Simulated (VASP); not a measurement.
# Ac2Se (P-3m1) in VASP: a series of runs

The runs below take Ac2Se through single point, relaxation of shape and atoms at fixed volume, with PBEsol.

Program: VASP 6.6.1. These are calculated values, not measurements. Logs are shortened: lines on timing, memory, paths and dates and some standing lists are left out, and cuts for length are marked.

### 1 The cell of the first run

Symmetry: P-3m1, No. 164, trigonal system. Conventional cell: a = 4.199 Å, b = 4.199 Å, c = 7.317 Å, α = 90.00°, β = 90.00°, γ = 120.00°. Within 4.2 Å of Ac (site symmetry 3m) lie 3 Se at 3.11 Å and 9 Ac at 4.19 to 4.20 Å. Within 4.2 Å of Se (site symmetry -3m) lie 6 Ac at 3.11 Å and 6 Se at 4.20 Å.

### 2 Single point, PBEsol

Input file INCAR:

```
SYSTEM = Ac2Se
  PREC = Accurate
  ENCUT = 520
  EDIFF = 1E-7
  ISMEAR = 0
  SIGMA = 0.05
  LREAL = .False.
  LASPH = .True.
  NELM = 100
  ALGO = Normal
  ISIF = 2
  LWAVE = .False.
  LCHARG = .False.
  GGA = PS
  NBANDS = 21
```

Input file KPOINTS:

```
regular mesh
0
Gamma
  8 8 4
  0 0 0
```

Input file POSCAR:

```
Ac2Se
1.0
    4.1993330249      0.0000000000      0.0000000000
   -2.0996665125      3.6367290785      0.0000000000
    0.0000000000      0.0000000000      7.3165393810
Ac Se
2 1
Direct
    0.3333333333      0.6666666667      0.2667913330
    0.6666666667      0.3333333333      0.7332086670
    0.0000000000      0.0000000000      0.0000000000
```

Potentials or basis: VASP PAW PBE potentials, release 64 (Ac, Se).

The run is started by

```console
$ cat potpaw_PBE.64/Ac/POTCAR potpaw_PBE.64/Se/POTCAR > POTCAR
$ mpirun -np 1 vasp_std > vasp.out
```

OUTCAR:

```text
SYSTEM = Ac2Se
   PREC = Accurate
   ENCUT = 520
   EDIFF = 1E-7
   ISMEAR = 0
   LREAL = .False.
   LASPH = .True.
   NELM = 100
   ISIF = 2
   GGA = PS

 ion  position               nearest neighbor table
   1  0.333  0.667  0.267-   3 3.11   3 3.11   3 3.11
   2  0.667  0.333  0.733-   3 3.11   3 3.11   3 3.11
   3  0.000  0.000  0.000-   1 3.11   2 3.11   2 3.11   1 3.11   2 3.11   1 3.11

  LATTYP: Found a hexagonal cell.
 ALAT       =     4.1993330249
 C/A-ratio  =     1.7423098710

  Lattice vectors:

 A1 = (   4.1993330249,   0.0000000000,   0.0000000000)
 A2 = (  -2.0996665125,   3.6367290785,   0.0000000000)
 A3 = (   0.0000000000,   0.0000000000,   7.3165393810)

Analysis of symmetry for initial positions (statically):
=====================================================================
 Subroutine PRICEL returns:
 Original cell was already a primitive cell.

 Routine SETGRP: Setting up the symmetry group for a
 hexagonal supercell.

 Subroutine GETGRP returns: Found 12 space group operations
 (whereof 12 operations were pure point group operations)
 out of a pool of 24 trial point group operations.

The static configuration has the point symmetry D_3d.

Analysis of symmetry for dynamics (positions and initial velocities):
=====================================================================
 Subroutine PRICEL returns:
 Original cell was already a primitive cell.

 Routine SETGRP: Setting up the symmetry group for a
 hexagonal supercell.

 Subroutine GETGRP returns: Found 12 space group operations
 (whereof 12 operations were pure point group operations)
 out of a pool of 24 trial point group operations.

The dynamic configuration has the point symmetry D_3d.

 Subroutine INISYM returns: Found 12 space group operations
 (whereof 12 operations are pure point group operations),
 and found     1 'primitive' translations

----------------------------------------------------------------------------------------

                                     Primitive cell

  volume of cell :     111.7370

  direct lattice vectors                    reciprocal lattice vectors
     4.199333025  0.000000000  0.000000000     0.238133054  0.137486183  0.000000000
    -2.099666512  3.636729079  0.000000000     0.000000000  0.274972366  0.000000000
     0.000000000  0.000000000  7.316539381     0.000000000  0.000000000  0.136676637

  length of vectors
     4.199333025  4.199333025  7.316539381     0.274972366  0.274972366  0.136676637

  position of ions in fractional coordinates (direct lattice)
     0.333333333  0.666666667  0.266791333
     0.666666667  0.333333333  0.733208667
     0.000000000  0.000000000  0.000000000

  ion indices of the primitive-cell ions
   primitive index   ion index
                 1           1
                 2           2
                 3           3

----------------------------------------------------------------------------------------

 KPOINTS: regular mesh

Automatic generation of k-mesh.
 Grid dimensions read from file:
 generate k-points for:    8    8    4

 Generating k-lattice:

  Cartesian coordinates                     Fractional coordinates (reciprocal lattice)
     0.029766632  0.017185773  0.000000000     0.125000000 -0.000000000  0.000000000
     0.000000000  0.034371546  0.000000000     0.000000000  0.125000000  0.000000000
     0.000000000  0.000000000  0.034169159     0.000000000  0.000000000  0.250000000

  Length of vectors
     0.034371546  0.034371546  0.034169159

  Shift w.r.t. Gamma in fractional coordinates (k-lattice)
     0.000000000  0.000000000  0.000000000

 Subroutine IBZKPT returns following result:
 ===========================================

 Found     35 irreducible k-points:

 Following reciprocal coordinates:
            Coordinates               Weight
  0.000000  0.000000  0.000000      1.000000
  0.125000 -0.000000  0.000000      6.000000
  0.250000 -0.000000  0.000000      6.000000
  0.375000 -0.000000  0.000000      6.000000
  0.500000 -0.000000  0.000000      3.000000
  0.125000  0.125000  0.000000      6.000000
[... 16 lines left out ...]
 -0.125000  0.500000  0.250000     12.000000
  0.250000  0.250000  0.250000     12.000000
 [... further k-points ...]
   k-points           NKPTS =     35   k-points in BZ     NKDIM =     35   number of bands    NBANDS=     21
   number of dos      NEDOS =    301   number of ions     NIONS =      3
   total plane-waves  NPLWV =  55296
   dimension x,y,z NGX =    32 NGY =   32 NGZ =   54
   dimension x,y,z NGXF=    64 NGYF=   64 NGZF=  108
   ions per type =               2   1
   NGX,Y,Z   is equivalent  to a cutoff of  12.67, 12.67, 12.27 a.u.
   NGXF,Y,Z  is equivalent  to a cutoff of  25.34, 25.34, 24.54 a.u.
 SYSTEM =  Ac2Se
   PREC   = accura    normal or accurate (medium, high low for compatibility)
   ISTART =      0    job   : 0-new  1-cont  2-samecut
   ICHARG =      2    charge: 1-file 2-atom 10-const
   ISPIN  =      1    spin polarized calculation?
   LNONCOLLINEAR =      F non collinear calculations
   LSORBIT =      F    spin-orbit coupling
   LASPH  =      T    aspherical Exc in radial PAW
   ENCUT  =  520.0 eV  38.22 Ry    6.18 a.u.   7.81  7.81 13.60*2*pi/ulx,y,z
   NELM   =    100;   NELMIN=  2; NELMDL= -5     # of ELM steps
   EDIFF  = 0.1E-06   stopping-criterion for ELM
   LREAL  =      F    real-space projection
   EDIFFG = 0.1E-05   stopping-criterion for IOM
   NSW    =      0    number of steps for IOM
   IBRION =     -1    ionic relax: 0-MD 1-quasi-New 2-CG
   NFREE  =      0    steps in history (QN), initial steepest desc. (CG)
   ISIF   =      2    stress and relaxation
   ISYM   =      2    0-nonsym 1-usesym 2-fastsym
   POTIM  = 0.5000    time-step for ionic-motion
   TEBEG  =    0.0;   TEEND  =   0.0 temperature during run
   PSTRESS=    0.0 pullay stress
   NELECT =      28.0000    total number of electrons
   NUPDOWN=      -1.0000    fix difference up-down
   EMIN   =  10.00;   EMAX   =-10.00  energy-range for DOS
[... 5 lines left out ...]
     AMIX     =   0.40;   BMIX     =  1.00
     AMIX_MAG =   1.60;   BMIX_MAG =  1.00
  volume/ion in A,a.u.               =      37.25       251.35
  Fermi-wavevector in a.u.,A,eV,Ry     =   1.032116  1.950416 14.493789  1.065263
  Thomas-Fermi vector in A             =   2.166298
   LORBIT       =      0    0 simple, 1 ext, 2 COOP (PROOUT), +10 PAW based schemes
   GGA     = PS    functional components
   LHFCALC =     F    Hartree Fock is set to
   AEXX    =    0.0000 exact exchange contribution
   IVDW    =     0    specifies the selected vdW correction
   LEPSILON=     F    determine dielectric tensor
   LRPA    =     F    only Hartree local field effects (RPA)
 non-spin polarized calculation
 Gauss-broadening in eV      SIGMA  =   0.05
  energy-cutoff  :      520.00
  volume of cell :      111.74
 maximum number of plane-waves:      3026
 NGX is ok and might be reduce to    32
   NGX = 15   NGY = 15   NGZ = 27

 number of electron      28.0000000 magnetization

 Free energy of the ion-electron system (eV)
  ---------------------------------------------------
  ext. energy  EPLUGINS =         0.00000000
  ---------------------------------------------------
  free energy    TOTEN  =       -16.09811159 eV

  energy without entropy =      -16.09437483  energy(sigma->0) =      -16.09624321

 E-fermi :   5.9836     XC(G=0):  -9.5648

 val. band max:        5.9209908081   @ k =   0.3750   0.2500   0.0000
 cond. band min:       5.9910261859   @ k =   0.1250   0.1250   0.5000
 fundamental gap:      0.0700353778
 Fermi energy:         5.9835932065

 k-point     1 :       0.0000    0.0000    0.0000
  band No.  band energies     occupation
      1     -29.6656      2.00000
      2     -29.6318      2.00000
      3     -10.3996      2.00000
      4      -9.2014      2.00000
      5      -9.1259      2.00000
      6      -9.1259      2.00000
[... 13 lines left out ...]
     20       7.9872      0.00000
     21       7.9872      0.00000

 k-point     2 :       0.1250   -0.0000    0.0000
  band No.  band energies     occupation
      1     -29.6596      2.00000
      2     -29.6281      2.00000
      3     -10.3381      2.00000
      4      -9.2844      2.00000
      5      -9.2289      2.00000
      6      -9.1635      2.00000
[... 13 lines left out ...]
     20       8.3930      0.00000
     21       8.6880      0.00000

 k-point     3 :       0.2500   -0.0000    0.0000
  band No.  band energies     occupation
      1     -29.6445      2.00000
      2     -29.6194      2.00000
      3     -10.1991      2.00000
      4      -9.5838      2.00000
      5      -9.4728      2.00000
      6      -9.2436      2.00000
[... 13 lines left out ...]
     20       8.9142      0.00000
     21       9.3114      0.00000

 k-point     4 :       0.3750   -0.0000    0.0000
  band No.  band energies     occupation
      1     -29.6282      2.00000
      2     -29.6118      2.00000
      3     -10.1810      2.00000
      4      -9.6925      2.00000
      5      -9.6580      2.00000
      6      -9.3169      2.00000
[... 13 lines left out ...]
     20       9.1720      0.00000
     21       9.2289      0.00000

 k-point     5 :       0.5000   -0.0000    0.0000
  band No.  band energies     occupation
      1     -29.6205      2.00000
      2     -29.6096      2.00000
      3     -10.2415      2.00000
      4      -9.7787      2.00000
      5      -9.5453      2.00000
      6      -9.3653      2.00000
[... 13 lines left out ...]
     20       9.6624      0.00000
     21       9.7606      0.00000

 k-point     6 :       0.1250    0.1250    0.0000
  band No.  band energies     occupation
      1     -29.6490      2.00000
      2     -29.6218      2.00000
      3     -10.2348      2.00000
      4      -9.4788      2.00000
      5      -9.4292      2.00000
      6      -9.1991      2.00000
[... 13 lines left out ...]
     20       8.8619      0.00000
     21       9.1172      0.00000

 k-point     7 :       0.2500    0.1250    0.0000
  band No.  band energies     occupation
      1     -29.6332      2.00000
      2     -29.6138      2.00000
      3     -10.1428      2.00000
      4      -9.6615      2.00000
      5      -9.6131      2.00000
      6      -9.3140      2.00000
[... 13 lines left out ...]
     20       9.0782      0.00000
     21       9.3075      0.00000
[... 291 lines left out ...]
      1     -29.6310      2.00000
      2     -29.6160      2.00000
      3     -10.1299      2.00000
      4      -9.7113      2.00000
      5      -9.5628      2.00000
      6      -9.3157      2.00000
[... 13 lines left out ...]
     20       9.1703      0.00000
     21       9.3747      0.00000

 k-point    21 :      -0.1250    0.3750    0.2500
  band No.  band energies     occupation
      1     -29.6310      2.00000
      2     -29.6160      2.00000
      3     -10.1909      2.00000
      4      -9.6475      2.00000
      5      -9.5043      2.00000
      6      -9.3429      2.00000
[... 13 lines left out ...]
     20       9.0691      0.00000
     21       9.5894      0.00000

 k-point    22 :       0.3750    0.1250    0.2500
  band No.  band energies     occupation
      1     -29.6193      2.00000
      2     -29.6108      2.00000
      3     -10.1919      2.00000
      4      -9.8051      2.00000
      5      -9.5490      2.00000
      6      -9.3571      2.00000
[... 13 lines left out ...]
     20       9.5307      0.00000
     21       9.6757      0.00000

 k-point    23 :      -0.1250    0.5000    0.2500
  band No.  band energies     occupation
      1     -29.6193      2.00000
      2     -29.6107      2.00000
      3     -10.2325      2.00000
      4      -9.7723      2.00000
      5      -9.4786      2.00000
      6      -9.4071      2.00000
[... 13 lines left out ...]
     20       9.5762      0.00000
     21       9.9484      0.00000

 k-point    24 :       0.2500    0.2500    0.2500
  band No.  band energies     occupation
      1     -29.6193      2.00000
      2     -29.6107      2.00000
      3     -10.1509      2.00000
      4      -9.7380      2.00000
      5      -9.5270      2.00000
      6      -9.4616      2.00000
[... 13 lines left out ...]
     20       9.5631      0.00000
     21       9.8456      0.00000

 [... further k-points ...]

------------------------ aborting loop because EDIFF is reached ----------------------------------------

  FORCE on cell =-STRESS in cart. coord.  units (eV):
  Direction    XX          YY          ZZ          XY          YZ          ZX
  --------------------------------------------------------------------------------------
  -------------------------------------------------------------------------------------
  Total        0.1664573      0.1664573      0.1453379     -0.0000000     -0.0000000     -0.0000000
  in kB        2.3868024      2.3868024      2.0839743     -0.0000000     -0.0000000     -0.0000000
  external PRESSURE =       2.2858597 kB  Pullay stress =       0.0000000 kB

 VOLUME and BASIS-vectors are now :
 -----------------------------------------------------------------------------
  energy-cutoff  :      520.00
  volume of cell :      111.74
      direct lattice vectors                 reciprocal lattice vectors
     4.199333025  0.000000000  0.000000000     0.238133054  0.137486183  0.000000000
    -2.099666512  3.636729079  0.000000000     0.000000000  0.274972366  0.000000000
     0.000000000  0.000000000  7.316539381     0.000000000  0.000000000  0.136676637

 POSITION                                       TOTAL-FORCE (eV/Angst)
 -----------------------------------------------------------------------------------
     -0.00000      2.42449      1.95199        -0.000000      0.000000      0.004925
      2.09967      1.21224      5.36455        -0.000000      0.000000     -0.004925
      0.00000      0.00000      0.00000         0.000000      0.000000      0.000000
 -----------------------------------------------------------------------------------
    total drift:                               -0.000000      0.000000     -0.000000

  FREE ENERGIE OF THE ION-ELECTRON SYSTEM (eV)
  ---------------------------------------------------
  free  energy   TOTEN  =       -16.0981115897 eV

  energy  without entropy=      -16.0943748341  energy(sigma->0) =      -16.09624321
```

It took 48 s on 1 thread of Intel Xeon Platinum 8559C (Emerald Rapids), shared host; peak memory 0.28 GiB.

Results:

```yaml
Free_energy: -16.0981 eV
Pressure: 0.2 GPa
Largest_force: 0.005 eV/Å
Band_gap_on_the_k_mesh: zero (bands 14 and 15 overlap by 0.33 eV)
```

Forces on the atoms (eV/Å):
```
Ac   0.000  0.000  0.005
Ac   0.000  0.000 -0.005
Se   0.000  0.000  0.000
```

Caveat: the PAW data sets were made with another functional, which shifts forces and pressure a little; spin-orbit coupling is left out, which moves the levels of the heavy elements.

### 3 Relaxation of shape and atoms at fixed volume, PBEsol

Input file INCAR:

```
PREC = Accurate
ENCUT = 600
EDIFF = 1E-6
ISMEAR = 0
SIGMA = 0.05
LREAL = F
LASPH = T
NELM = 100
ALGO = Normal
ISIF = 4
LWAVE = F
LCHARG = F
GGA = PS
IBRION = 2
NSW = 60
EDIFFG = -0.01
```

Input file KPOINTS:

```
Automatic mesh
0
Gamma
  8 8 4
```

Input file POSCAR:

```
Ac2Se
1.0
    4.1846804678      0.0000000000      0.0000000000
   -2.0923402339      3.6240395919      0.0000000000
    0.0000000000      0.0000000000      7.3678664543
Ac Se
2 1
Direct
    0.3333333333      0.6666666667      0.2672959929
    0.6666666667      0.3333333333      0.7327040071
    0.0000000000      0.0000000000      0.0000000000
```

Potentials or basis: VASP PAW PBE potentials, release 64 (Ac, Se).

The run is started by

```console
$ cat potpaw_PBE.64/Ac/POTCAR potpaw_PBE.64/Se/POTCAR > POTCAR
$ mpirun -np 1 vasp_std > vasp.out
```

Wall time 2 min (1 thread of Intel Xeon Platinum 8559C (Emerald Rapids), shared host); peak memory 0.34 GiB.

The run converged. Its results:

```yaml
Free_energy: -16.0980 eV
Energy_gained_by_relaxing: 0.4 meV/atom
Ionic_steps: 3
Pressure_after_relaxing: 0.2 GPa
Largest_force_after_relaxing: 0.008 eV/Å
Band_gap_on_the_k_mesh: zero (bands 14 and 15 overlap by 0.32 eV)
```

Forces in eV/Å, atoms in the order of the input:
```
Ac   0.000  0.000 -0.008
Ac   0.000  0.000  0.008
Se   0.000  0.000  0.000
```

The path:
```
step  energy change (eV)  largest force (eV/Å)  pressure (GPa)  volume (Å³)
   1              0.0000                0.0082            0.17       111.74
   2             -0.0009                0.0075            0.18       111.74
   3             -0.0012                0.0076            0.20       111.74
```

Final structure:
```yaml
crystal:
  lattice:
    - [4.20028, 0.00000, 0.00000]
    - [-2.10014, 3.63755, 0.00000]
    - [0.00000, 0.00000, 7.31323]
  atoms:
    - { symbol: Ac, position: [0.33333, 0.66667, 0.26719] }
    - { symbol: Ac, position: [0.66667, 0.33333, 0.73281] }
    - { symbol: Se, position: [0.00000, 0.00000, 0.00000] }
```

Levels at points of the mesh, in eV from the Fermi level:
| k point | band 10 | band 11 | band 12 | band 13 | band 14 | band 15 | band 16 | band 17 | band 18 |
| --- | --- | --- | --- | --- | --- | --- | --- | --- | --- |
| (0.00, 0.00, 0.00) | -4.81 | -3.36 | -3.36 | -2.48 | 0.17 | 0.30 | 1.28 | 1.28 | 1.99 |
| (0.50, 0.00, 0.00) | -4.80 | -4.03 | -3.58 | -1.49 | -0.08 | 0.43 | 1.63 | 2.09 | 2.59 |
| (0.00, 0.00, 0.50) | -5.16 | -3.39 | -3.39 | -1.39 | -0.83 | 1.03 | 1.03 | 1.22 | 1.74 |
| (0.50, 0.00, 0.50) | -4.78 | -4.06 | -3.50 | -0.92 | -0.26 | -0.14 | 0.54 | 1.89 | 3.00 |

Caveat: the PAW data sets were made with another functional, which shifts forces and pressure a little; spin-orbit coupling is left out, which moves the levels of the heavy elements.

[end of part 1 of 2]

The gap in the log of VASP goes by the Fermi energy; the results here count the filled bands.